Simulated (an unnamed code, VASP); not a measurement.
# One calculation of RbH3, two programs

Contents of INCAR:

```
ALGO = Normal
EDIFF = 1E-7
EDIFFG = -0.04
ENCUT = 600
GGA = PE
IBRION = 2
ISIF = 3
ISMEAR = 0
LASPH = True
LCHARG = False
LREAL = False
LWAVE = False
NELM = 60
NSW = 90
PREC = Accurate
SIGMA = 0.1
```

File KPOINTS:

```
k-points
0
Gamma
  6 6 4
```

Contents of POSCAR:

```
RbH3
1.0
    2.5854162715     -2.6182099615      0.0000000000
    2.5854162715      2.6182099615      0.0000000000
    0.0000000000      0.0000000000      5.1194205627
Rb H
1 3
Direct
    0.0000000000      0.0000000000      0.0000000000
    0.5000000000      0.5000000000      0.2944180427
    0.5000000000      0.5000000000      0.5000000000
    0.5000000000      0.5000000000      0.7055819573
```

Input for the unnamed code:

```yaml
crystal:
  lattice:
    - [2.5854162715, -2.6182099615, 0.0]
    - [2.5854162715, 2.6182099615, 0.0]
    - [0.0, 0.0, 5.1194205627]
  atoms:
    - { symbol: Rb, position: [0.0, 0.0, 0.0] }
    - { symbol: H, position: [0.5, 0.5, 0.2944180427] }
    - { symbol: H, position: [0.5, 0.5, 0.5] }
    - { symbol: H, position: [0.5, 0.5, 0.7055819573] }
basis:
  ecutwfc: 420
kpoints:
  mp_grid: { grid: [6, 6, 4] }
hamiltonian:
  xc: pbe
scf:
  occupations: { method: gaussian, width: 0.1 }
  lower_state_search: "off"
output:
  forces: true
  stress: true
  eigenvalues: true
relax:
  adjacent_minimum: "off"
  f_tol: 0.04
  max_steps: 70
  cell: { stress_tol: 0.4 }
```

Alike in both runs: task relaxation of cell and atoms; functional PBE; k mesh 6 × 6 × 4; occupations gaussian, width 0.1 eV; no spin polarisation.

|  | VASP | unnamed code |
| --- | --- | --- |
| version | VASP 6.6.1 | unnamed code |
| potentials or method | VASP PAW PBE potentials, release 64 (Rb_sv, H) | scalar-relativistic, plane waves, PAW |
| plane-wave cutoff (eV) | 600 | 420 |
| valence electrons in the cell | 12 | 12 |

The unnamed code gave:

* gap on the k mesh at the Fermi level, each at its own relaxed structure (eV): 1.83
* relaxed volume (Å³/atom): 17.18
* relaxed length of the cell vector where the two differ most in proportion (Å): 5.011

What did VASP give for the same quantities?

gap on the k mesh at the Fermi level, each at its own relaxed structure (eV): 1.81; relaxed volume (Å³/atom): 17.13; relaxed length of the cell vector where the two differ most in proportion (Å): 4.974.

How long it took:

|  | unnamed code | VASP |
| --- | --- | --- |
| wall time | 6.3 s | not given |
| run on | 1 thread | 1 core |
| processor | Arm Neoverse V1 | Intel Xeon Platinum 8488C (Sapphire Rapids) |
| launch command | `dft run input.yaml --threads 1 --pin off --max-ram 2048MiB --backend cpu --events-out ev --progress --plain --runs-dir out` | `mpirun -np 1 vasp_std > vasp.out` |

Each run was timed once on a host shared with other jobs, which can slow it. The unnamed code's time covers its whole relaxation, of 3 steps. The unnamed code was a development build. These times show the scale of the cost.
